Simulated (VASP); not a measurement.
# RaTe (P6_3/mmc) in VASP: further runs

The runs below take RaTe through single point, relaxation of shape and atoms at fixed volume, with PBEsol.

Program: VASP 6.6.1. These are calculated values, not measurements. Logs are shortened: lines on timing, memory, paths and dates and some standing lists are left out, and cuts for length are marked.

## Step 1: The cell of the first run

It takes space group P6_3/mmc (No. 194, hexagonal). Conventional cell: a = 5.796 Å, b = 5.796 Å, c = 8.079 Å, α = 90.00°, β = 90.00°, γ = 120.00°. Within 5.1 Å of Ra (site symmetry -3m) lie 6 Te at 3.91 Å and 2 Ra at 4.04 Å. Te (site symmetry -6m2) has 6 Ra at 3.91 Å and 6 Te at 5.25 Å within 5.3 Å.

## Step 2: Single point, PBEsol

INCAR

```
SYSTEM = RaTe
ALGO = Normal
EDIFF = 1E-7
ENCUT = 520
GGA = PS
ISIF = 2
ISMEAR = 0
LASPH = .TRUE.
LCHARG = .TRUE.
LELF = .TRUE.
LREAL = .FALSE.
LVHAR = .TRUE.
LWAVE = .FALSE.
NBANDS = 24
NELM = 100
PREC = Accurate
SIGMA = 0.05
```

KPOINTS

```
k-points
0
G
  4 4 4
  0 0 0
```

POSCAR

```
RaTe
1.0
    5.7963715163      0.0000000000      0.0000000000
   -2.8981857581      5.0198049828      0.0000000000
    0.0000000000      0.0000000000      8.0787228317
Ra Te
2 2
Direct
    0.0000000000      0.0000000000      0.0000000000
    0.0000000000      0.0000000000      0.5000000000
    0.3333333333      0.6666666667      0.2500000000
    0.6666666667      0.3333333333      0.7500000000
```

Potentials or basis: VASP PAW PBE potentials, release 64 (Ra_sv, Te).

Run with:

```bash
$ cat potpaw_PBE.64/Ra_sv/POTCAR potpaw_PBE.64/Te/POTCAR > POTCAR
$ mpirun -np 1 vasp_std > vasp.out
```

OUTCAR:

```text
SYSTEM = RaTe
   EDIFF = 1E-7
   ENCUT = 520
   GGA = PS
   ISIF = 2
   ISMEAR = 0
   LASPH = .TRUE.
   LREAL = .FALSE.
   NELM = 100
   PREC = Accurate

 ion  position               nearest neighbor table
   1  0.000  0.000  0.000-
   2  0.000  0.000  0.500-
   3  0.333  0.667  0.250-
   4  0.667  0.333  0.750-

  LATTYP: Found a hexagonal cell.
 ALAT       =     5.7963715163
 C/A-ratio  =     1.3937551810

  Lattice vectors:

 A1 = (   5.7963715163,   0.0000000000,   0.0000000000)
 A2 = (  -2.8981857581,   5.0198049828,   0.0000000000)
 A3 = (   0.0000000000,   0.0000000000,   8.0787228317)

Analysis of symmetry for initial positions (statically):
=====================================================================
 Subroutine PRICEL returns:
 Original cell was already a primitive cell.

 Routine SETGRP: Setting up the symmetry group for a
 hexagonal supercell.

 Subroutine GETGRP returns: Found 24 space group operations
 (whereof 12 operations were pure point group operations)
 out of a pool of 24 trial point group operations.

The static configuration has the point symmetry D_3d.
 The point group associated with its full space group is D_6h.

Analysis of symmetry for dynamics (positions and initial velocities):
=====================================================================
 Subroutine PRICEL returns:
 Original cell was already a primitive cell.

 Routine SETGRP: Setting up the symmetry group for a
 hexagonal supercell.

 Subroutine GETGRP returns: Found 24 space group operations
 (whereof 12 operations were pure point group operations)
 out of a pool of 24 trial point group operations.

The dynamic configuration has the point symmetry D_3d.
 The point group associated with its full space group is D_6h.

 Subroutine INISYM returns: Found 24 space group operations
 (whereof 12 operations are pure point group operations),
 and found     1 'primitive' translations

----------------------------------------------------------------------------------------

                                     Primitive cell

  volume of cell :     235.0638

  direct lattice vectors                    reciprocal lattice vectors
     5.796371516  0.000000000  0.000000000     0.172521723  0.099605463  0.000000000
    -2.898185758  5.019804983  0.000000000     0.000000000  0.199210926  0.000000000
     0.000000000  0.000000000  8.078722832     0.000000000  0.000000000  0.123781942

  length of vectors
     5.796371516  5.796371516  8.078722832     0.199210926  0.199210926  0.123781942

  position of ions in fractional coordinates (direct lattice)
     0.000000000  0.000000000  0.000000000
     0.000000000  0.000000000  0.500000000
     0.333333333  0.666666667  0.250000000
     0.666666667  0.333333333  0.750000000

  ion indices of the primitive-cell ions
   primitive index   ion index
                 1           1
                 2           2
                 3           3
                 4           4

----------------------------------------------------------------------------------------

 KPOINTS: k-points

Automatic generation of k-mesh.
 Grid dimensions read from file:
 generate k-points for:    4    4    4

 Generating k-lattice:

  Cartesian coordinates                     Fractional coordinates (reciprocal lattice)
     0.043130431  0.024901366  0.000000000     0.250000000  0.000000000  0.000000000
     0.000000000  0.049802732  0.000000000     0.000000000  0.250000000  0.000000000
     0.000000000  0.000000000  0.030945485     0.000000000  0.000000000  0.250000000

  Length of vectors
     0.049802732  0.049802732  0.030945485

  Shift w.r.t. Gamma in fractional coordinates (k-lattice)
     0.000000000  0.000000000  0.000000000

 Subroutine IBZKPT returns following result:
 ===========================================

 Found     12 irreducible k-points:

 Following reciprocal coordinates:
            Coordinates               Weight
  0.000000  0.000000  0.000000      1.000000
  0.250000  0.000000  0.000000      6.000000
  0.500000  0.000000  0.000000      3.000000
  0.250000  0.250000  0.000000      6.000000
  0.000000  0.000000  0.250000      2.000000
  0.250000  0.000000  0.250000     12.000000
  0.500000  0.000000  0.250000      6.000000
  0.250000  0.250000  0.250000     12.000000
  0.000000  0.000000  0.500000      1.000000
  0.250000  0.000000  0.500000      6.000000
  0.500000  0.000000  0.500000      3.000000
  0.250000  0.250000  0.500000      6.000000
   k-points           NKPTS =     12   k-points in BZ     NKDIM =     12   number of bands    NBANDS=     24
   number of dos      NEDOS =    301   number of ions     NIONS =      4
   total plane-waves  NPLWV = 138240
   dimension x,y,z NGX =    48 NGY =   48 NGZ =   60
   dimension x,y,z NGXF=    96 NGYF=   96 NGZF=  120
   ions per type =               2   2
   NGX,Y,Z   is equivalent  to a cutoff of  13.77, 13.77, 12.35 a.u.
   NGXF,Y,Z  is equivalent  to a cutoff of  27.53, 27.53, 24.69 a.u.
 SYSTEM =  RaTe
   PREC   = accura    normal or accurate (medium, high low for compatibility)
   ISTART =      0    job   : 0-new  1-cont  2-samecut
   ICHARG =      2    charge: 1-file 2-atom 10-const
   ISPIN  =      1    spin polarized calculation?
   LNONCOLLINEAR =      F non collinear calculations
   LSORBIT =      F    spin-orbit coupling
   LASPH  =      T    aspherical Exc in radial PAW
   ENCUT  =  520.0 eV  38.22 Ry    6.18 a.u.  10.78 10.78 15.02*2*pi/ulx,y,z
   NELM   =    100;   NELMIN=  2; NELMDL= -5     # of ELM steps
   EDIFF  = 0.1E-06   stopping-criterion for ELM
   LREAL  =      F    real-space projection
   EDIFFG = 0.1E-05   stopping-criterion for IOM
   NSW    =      0    number of steps for IOM
   IBRION =     -1    ionic relax: 0-MD 1-quasi-New 2-CG
   NFREE  =      0    steps in history (QN), initial steepest desc. (CG)
   ISIF   =      2    stress and relaxation
   ISYM   =      2    0-nonsym 1-usesym 2-fastsym
   POTIM  = 0.5000    time-step for ionic-motion
   TEBEG  =    0.0;   TEEND  =   0.0 temperature during run
   PSTRESS=    0.0 pullay stress
   NELECT =      32.0000    total number of electrons
   NUPDOWN=      -1.0000    fix difference up-down
   EMIN   =  10.00;   EMAX   =-10.00  energy-range for DOS
   EFERMI =   0.00;   METHOD = LEGACY
   ISMEAR =     0;   SIGMA  =   0.05  broadening in eV -4-tet -1-fermi 0-gaus
   EFERMI_NEDOS =   21; number of points for ismear=-14 and -15
   IALGO  =     38    algorithm
   IMIX   =      4    mixing-type and parameters
     AMIX     =   0.40;   BMIX     =  1.00
     AMIX_MAG =   1.60;   BMIX_MAG =  1.00
  volume/ion in A,a.u.               =      58.77       396.57
  Fermi-wavevector in a.u.,A,eV,Ry     =   0.842163  1.591458  9.649779  0.709239
  Thomas-Fermi vector in A             =   1.956825
   LORBIT       =      0    0 simple, 1 ext, 2 COOP (PROOUT), +10 PAW based schemes
   GGA     = PS    functional components
   LHFCALC =     F    Hartree Fock is set to
   AEXX    =    0.0000 exact exchange contribution
   IVDW    =     0    specifies the selected vdW correction
   LEPSILON=     F    determine dielectric tensor
   LRPA    =     F    only Hartree local field effects (RPA)
 non-spin polarized calculation
 Gauss-broadening in eV      SIGMA  =   0.05
  energy-cutoff  :      520.00
  volume of cell :      235.06
 maximum number of plane-waves:      6360
 NGX is ok and might be reduce to    48
   NGX = 21   NGY = 21   NGZ = 31

 number of electron      32.0000006 magnetization

 Free energy of the ion-electron system (eV)
  ---------------------------------------------------
  ext. energy  EPLUGINS =         0.00000000
  ---------------------------------------------------
  free energy    TOTEN  =       -15.03549157 eV

  energy without entropy =      -15.03549157  energy(sigma->0) =      -15.03549157

 E-fermi :   1.7853     XC(G=0):  -7.4398

 val. band max:        1.5105862927   @ k =   0.0000   0.0000   0.0000
 cond. band min:       2.1557200990   @ k =   0.0000   0.0000   0.0000
 fundamental gap:      0.6451338063
 Fermi energy:         1.7853491264

 k-point     1 :       0.0000    0.0000    0.0000
  band No.  band energies     occupation
      1     -28.5734      2.00000
      2     -28.5279      2.00000
      3     -10.8755      2.00000
      4     -10.1599      2.00000
      5     -10.1599      2.00000
      6     -10.0380      2.00000
[... 16 lines left out ...]
     23       5.1283      0.00000
     24       6.8872      0.00000

 k-point     2 :       0.2500    0.0000    0.0000
  band No.  band energies     occupation
      1     -28.5731      2.00000
      2     -28.5277      2.00000
      3     -10.8509      2.00000
      4     -10.2310      2.00000
      5     -10.1677      2.00000
      6     -10.0608      2.00000
[... 16 lines left out ...]
     23       6.0146      0.00000
     24       6.1968      0.00000

 k-point     3 :       0.5000    0.0000    0.0000
  band No.  band energies     occupation
      1     -28.5728      2.00000
      2     -28.5274      2.00000
      3     -10.8260      2.00000
      4     -10.2954      2.00000
      5     -10.1755      2.00000
      6     -10.0832      2.00000
[... 16 lines left out ...]
     23       6.2492      0.00000
     24       6.3686      0.00000
[... 190 lines left out ...]
 k-point    11 :       0.5000    0.0000    0.5000
  band No.  band energies     occupation
      1     -28.5502      2.00000
      2     -28.5502      2.00000
      3     -10.4000      2.00000
      4     -10.4000      2.00000
      5     -10.1932      2.00000
      6     -10.1932      2.00000
[... 16 lines left out ...]
     23       5.8106      0.00000
     24       5.8106      0.00000

 k-point    12 :       0.2500    0.2500    0.5000
  band No.  band energies     occupation
      1     -28.5502      2.00000
      2     -28.5502      2.00000
      3     -10.4001      2.00000
      4     -10.4001      2.00000
      5     -10.1800      2.00000
      6     -10.1800      2.00000
[... 16 lines left out ...]
     23       5.6380      0.00000
     24       5.6380      0.00000

------------------------ aborting loop because EDIFF is reached ----------------------------------------

  FORCE on cell =-STRESS in cart. coord.  units (eV):
  Direction    XX          YY          ZZ          XY          YZ          ZX
  --------------------------------------------------------------------------------------
  -------------------------------------------------------------------------------------
  Total       -8.9334482     -8.9334482      0.4712374     -0.0000000      0.0000000      0.0000000
  in kB      -60.8897146    -60.8897146      3.2119189     -0.0000000      0.0000000      0.0000000
  external PRESSURE =     -39.5225034 kB  Pullay stress =       0.0000000 kB

 VOLUME and BASIS-vectors are now :
 -----------------------------------------------------------------------------
  energy-cutoff  :      520.00
  volume of cell :      235.06
      direct lattice vectors                 reciprocal lattice vectors
     5.796371516  0.000000000  0.000000000     0.172521723  0.099605463  0.000000000
    -2.898185758  5.019804983  0.000000000     0.000000000  0.199210926  0.000000000
     0.000000000  0.000000000  8.078722832     0.000000000  0.000000000  0.123781942

 POSITION                                       TOTAL-FORCE (eV/Angst)
 -----------------------------------------------------------------------------------
      0.00000      0.00000      0.00000        -0.000000      0.000000      0.000000
      0.00000      0.00000      4.03936        -0.000000      0.000000      0.000000
     -0.00000      3.34654      2.01968        -0.000000      0.000000      0.000000
      2.89819      1.67327      6.05904         0.000000     -0.000000     -0.000000
 -----------------------------------------------------------------------------------
    total drift:                                0.000000     -0.000000     -0.000000

  FREE ENERGIE OF THE ION-ELECTRON SYSTEM (eV)
  ---------------------------------------------------
  free  energy   TOTEN  =       -15.0354915692 eV

  energy  without entropy=      -15.0354915692  energy(sigma->0) =      -15.03549157
```

Run time: 88 s. Hardware: 1 thread of AMD EPYC 9R45 (Zen 5), shared host; peak memory 0.35 GiB.

Results:

```yaml
Free_energy: -15.0355 eV
Pressure: -4.0 GPa
Band_gap_on_the_k_mesh: 0.65 eV
```

Stress tensor (GPa, compression positive):
```
-6.09  0.00  0.00
 0.00 -6.09  0.00
 0.00  0.00  0.32
```

Levels at points of the mesh, in eV from the valence-band top:
```
           k point  band 12  band 13  band 14  band 15  band 16  band 17  band 18  band 19  band 20  band 21
(0.00, 0.00, 0.00)    -1.17    -1.17    -0.34    -0.34     0.00     0.65     2.20     2.39     2.39     3.39
(0.50, 0.00, 0.00)    -1.04    -0.79    -0.74    -0.65    -0.60     1.19     2.94     3.52     3.68     3.75
(0.00, 0.00, 0.50)    -1.06    -0.81    -0.81    -0.81    -0.81     2.45     2.45     3.17     3.17     3.17
(0.50, 0.00, 0.50)    -1.45    -0.83    -0.83    -0.48    -0.48     2.59     2.59     3.59     3.59     3.87
```

Caveat: the stress differs along the axes, from -6 to 0 GPa; the PAW data sets were made with another functional, which shifts forces and pressure a little; spin-orbit coupling is left out, which moves the levels of the heavy elements.

## Step 3: Single point, PBEsol

This run uses another cell than the first one, of 45.94 Å³/atom.

INCAR

```
SYSTEM = RaTe
PREC     = Accurate       ! precision mode
ENCUT    = 520            ! plane-wave cutoff, eV
EDIFF    = 1E-7           ! SCF threshold, eV
ISMEAR   = 0              ! smearing method
SIGMA    = 0.05           ! smearing width, eV
LREAL    = .False.        ! projectors in reciprocal space
LASPH    = .True.         ! aspherical terms in the spheres
NELM     = 100            ! most SCF steps
ALGO     = Normal         ! electronic algorithm
ISIF     = 2              ! what is computed and relaxed
LWAVE    = .False.        ! write WAVECAR
LCHARG   = .True.         ! write CHGCAR
GGA      = PS             ! functional
LELF     = .True.         ! ELF
LVHAR    = .True.       
NBANDS   = 24             ! bands
```

KPOINTS

```
Automatic mesh
0
Gamma
  6 6 4
  0 0 0
```

POSCAR

```
RaTe
1.0
    4.9423840069      0.0000000000      0.0000000000
   -2.4711920035      4.2802301052      0.0000000000
    0.0000000000      0.0000000000      8.6858000714
Ra Te
2 2
Direct
    0.0000000000      0.0000000000      0.0000000000
    0.0000000000      0.0000000000      0.5000000000
    0.3333333333      0.6666666667      0.2500000000
    0.6666666667      0.3333333333      0.7500000000
```

Potentials or basis: VASP PAW PBE potentials, release 64 (Ra_sv, Te).

Run with:

```bash
$ cat potpaw_PBE.64/Ra_sv/POTCAR potpaw_PBE.64/Te/POTCAR > POTCAR
$ mpirun -np 1 vasp_std > vasp.out
```

Run time: 76 s. Hardware: 1 thread of AMD EPYC 9R45 (Zen 5), shared host; peak memory 0.35 GiB.

The run converged. Its results:

```
Free energy            : -16.5378 eV
Pressure               : 0.0 GPa
Band gap on the k mesh : 1.82 eV (least direct gap 1.90 eV)
```

Levels at points of the mesh, in eV from the valence-band top:
| k point | band 12 | band 13 | band 14 | band 15 | band 16 | band 17 | band 18 | band 19 | band 20 | band 21 |
| --- | --- | --- | --- | --- | --- | --- | --- | --- | --- | --- |
| (0.00, 0.00, 0.00) | -0.87 | -0.87 | -0.20 | 0.00 | 0.00 | 1.90 | 2.33 | 3.43 | 3.43 | 3.56 |
| (0.50, 0.00, 0.00) | -1.38 | -1.00 | -0.74 | -0.48 | -0.21 | 1.82 | 3.12 | 4.68 | 4.87 | 5.19 |
| (0.00, 0.00, 0.50) | -1.50 | -0.50 | -0.50 | -0.50 | -0.50 | 3.19 | 3.19 | 3.97 | 3.97 | 3.97 |
| (0.50, 0.00, 0.50) | -1.59 | -0.83 | -0.83 | -0.63 | -0.63 | 2.72 | 2.72 | 4.06 | 4.06 | 5.62 |

Caveat: the PAW data sets were made with another functional, which shifts forces and pressure a little; spin-orbit coupling is left out, which moves the levels of the heavy elements.

## Step 4: Relaxation of shape and atoms at fixed volume, PBEsol

This run uses another cell than the first one, of 45.94 Å³/atom.

INCAR

```
SYSTEM = RaTe
ALGO = Normal ; EDIFF = 1E-7
EDIFFG = -0.01 ; ENCUT = 600
GGA = PS ; IBRION = 2
ISIF = 4 ; ISMEAR = 0
LASPH = .True. ; LCHARG = .False.
LREAL = .False. ; LWAVE = .False.
NELM = 100 ; NSW = 60
PREC = Accurate ; SIGMA = 0.05
```

KPOINTS

```
k-points
0
Gamma
  6 6 4
  0 0 0
```

POSCAR is that of step 3.

Run with:

```bash
$ cat potpaw_PBE.64/Ra_sv/POTCAR potpaw_PBE.64/Te/POTCAR > POTCAR
$ mpirun -np 1 vasp_std > vasp.out
```

It took 65 s on 1 thread of AMD EPYC 9R45 (Zen 5), shared host; peak memory 0.36 GiB.

The run converged. Its results:

| Property | Result |
| --- | --- |
| Free energy | -16.5368 eV |
| Pressure after relaxing | 0.0 GPa |
| Band gap on the k mesh | 1.82 eV (least direct gap 1.90 eV) |

Final structure:
```
Ra Te
1.0
     4.94238    0.00000    0.00000
    -2.47119    4.28023    0.00000
     0.00000    0.00000    8.68580
Ra Te
2 2
Direct
  0.00000 0.00000 0.00000
  0.00000 0.00000 0.50000
  0.33333 0.66667 0.25000
  0.66667 0.33333 0.75000
```

Levels at points of the mesh, in eV from the valence-band top:
```csv
k point,band 14,band 15,band 16,band 17,band 18,band 19
"(0.00, 0.00, 0.00)",-0.20,0.00,0.00,1.90,2.33,3.43
"(0.50, 0.00, 0.00)",-0.74,-0.48,-0.21,1.82,3.12,4.68
"(0.00, 0.00, 0.50)",-0.50,-0.50,-0.50,3.19,3.19,3.97
"(0.50, 0.00, 0.50)",-0.83,-0.63,-0.63,2.72,2.72,4.06
```

Caveat: the PAW data sets were made with another functional, which shifts forces and pressure a little; spin-orbit coupling is left out, which moves the levels of the heavy elements. A k mesh can miss the band edges.

(Continued in part 2 of 2.)
